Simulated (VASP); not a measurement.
Cr: single point with PBE

The system is Cr.

```
Cr
1.0
     2.48953    0.00000    0.00000
    -1.24477    2.15600    0.00000
     0.00000    0.00000    4.44452
Cr
2
Direct
  0.33333 0.66667 0.25000
  0.66667 0.33333 0.75000
```

```yaml
Program: VASP 6.6.1
Task: single point
Functional: PBE
Potentials_or_basis: VASP PAW PBE potentials, release 64 (Cr_pv)
Cutoff: 520 eV
k_mesh: 17 × 17 × 9
Occupations: fermi-dirac, width 0.1 eV
Spin: no spin polarisation
Dipole_correction: no
Further_INCAR_settings: ALGO = Normal; EDIFF = 1e-06; NBANDS = 19
```

```yaml
Pressure: -0.4 GPa
Band_gap_on_the_k_mesh: zero (band 12 reaches 11.22 eV, above the bottom of band 13 at 10.07 eV)
```

Stress tensor (GPa, compression positive):
```
-0.47  0.00  0.00
 0.00 -0.47  0.00
 0.00  0.00 -0.32
```

Levels at points of the mesh, in eV from the Fermi level:
```
           k point  band 8  band 9  band 10  band 11  band 12  band 13  band 14  band 15  band 16  band 17
(0.00, 0.00, 0.00)   -4.05   -1.19    -0.35    -0.35    -0.23    -0.02    -0.02     1.06     1.06     2.18
```

Run time: 37 s on 1 thread of Intel(R) Xeon(R) Platinum 8559C (Emerald Rapids), with other jobs on the host, peak memory 0.18 GiB.

Caveat: the run has no spin polarisation. Spin polarisation is off, so any magnetic state and its effect on volume and gap are missing.
